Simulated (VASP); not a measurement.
Write the native input for VASP 6.6.1 that does the following.

| Quantity | Value |
| --- | --- |
| Task | electric field gradients |
| Functional | PBE |
| Potentials or basis | VASP PAW PBE potentials, release 64 (Cs_sv, I) |
| Cutoff | 400 eV |
| k mesh | 6 × 6 × 6 |
| Occupations | fermi-dirac, width 0.02 eV |
| Spin | no spin polarisation |
| Dipole correction | no |
| Further INCAR settings | ALGO = Normal; EDIFF = 1e-08; NBANDS = 15 |

The structure of CsI lies in POSCAR:

```
CsI
1.0
    4.5667000000      0.0000000000      0.0000000000
    0.0000000000      4.5667000000      0.0000000000
    0.0000000000      0.0000000000      4.5667000000
Cs I
1 1
Direct
    0.0000000000      0.0000000000      0.0000000000
    0.5000000000      0.5000000000      0.5000000000
```

These files were run (other wordings do the same):

INCAR

```
SYSTEM = CsI
PREC = Accurate
ENCUT = 400
EDIFF = 1E-8
ISMEAR = -1
SIGMA = 0.02
LREAL = .False.
LASPH = .True.
NELM = 120
ALGO = Normal
ISIF = 2
LWAVE = .False.
LCHARG = .False.
GGA = PE
LEFG = .True.
NBANDS = 15
GGA_COMPAT = .False.
```

KPOINTS

```
Automatic mesh
0
Gamma
  6 6 6
  0 0 0
```

Potentials or basis: VASP PAW PBE potentials, release 64 (Cs_sv, I).

The run is started by

```sh
$ cat potpaw_PBE.64/Cs_sv/POTCAR potpaw_PBE.64/I/POTCAR > POTCAR
$ mpirun -np 1 vasp_std > vasp.out
```

Results of the run:

The pressure is 0.8 GPa. The band gap on the k mesh is 3.88 eV (least direct gap 3.96 eV) and the largest electric field gradient by atom is under 0.05 V/Å² on every atom.

Caveat: spin-orbit coupling is left out, which moves the levels of the heavy elements.

It took 22 s on 1 thread of AMD EPYC 7R13 Processor (Zen 3), with other jobs on the host, peak memory 0.14 GiB.
